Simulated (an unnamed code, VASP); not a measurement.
# ZrO2 in VASP and in the unnamed code

```
Zr O
1.0
     0.00000    2.54507    2.54507
     2.54507    0.00000    2.54507
     2.54507    2.54507    0.00000
Zr O
1 2
Direct
  0.00000 0.00000 0.00000
  0.75000 0.75000 0.75000
  0.25000 0.25000 0.25000
```

Alike in both runs: task relaxation of cell and atoms; functional PBE; dispersion D3(BJ); k mesh 9 × 9 × 9; occupations fermi-dirac, width 0.05 eV; no spin polarisation.

```csv
,VASP,unnamed code
version,VASP 6.6.1,unnamed code
potentials or method,"VASP PAW PBE potentials, release 64 (Zr_sv, O)",unnamed-code PAW
plane-wave cutoff (eV),600,420
valence electrons in the cell,24,24
```

|  | VASP | unnamed code | unnamed code less VASP |
| --- | --- | --- | --- |
| relaxed volume (Å³/atom) | 10.98 | 10.97 | -0.003 |
| relaxed length of the cell vector where the two differ most in proportion (Å) | 3.598 | 3.598 | -0.0004 |

Noted on the unnamed code's run: odd divisions of the mesh miss points on the zone boundary, where band edges often lie, so the gap on the mesh can be too wide; the plane-wave basis is chosen anew once the cell has moved, so the energies of steps on either side of that aren't comparable.

How long it took:

|  | VASP | unnamed code |
| --- | --- | --- |
| wall time | not given | 1.1 s |
| run on | 1 core | 2 threads |
| processor | Intel Xeon 8259CL | AMD EPYC 9R45 (Zen 5) |
| launch command | `mpirun -np 1 vasp_std > vasp.out` | `dft run input.yaml --threads 2 --pin off --max-ram 5632MiB --backend cpu --events-out ev --progress --plain --runs-dir out` |

Each run was timed once on a host shared with other jobs, which can slow it. The unnamed code's time covers its whole relaxation, of 4 steps. The unnamed code was a development build.
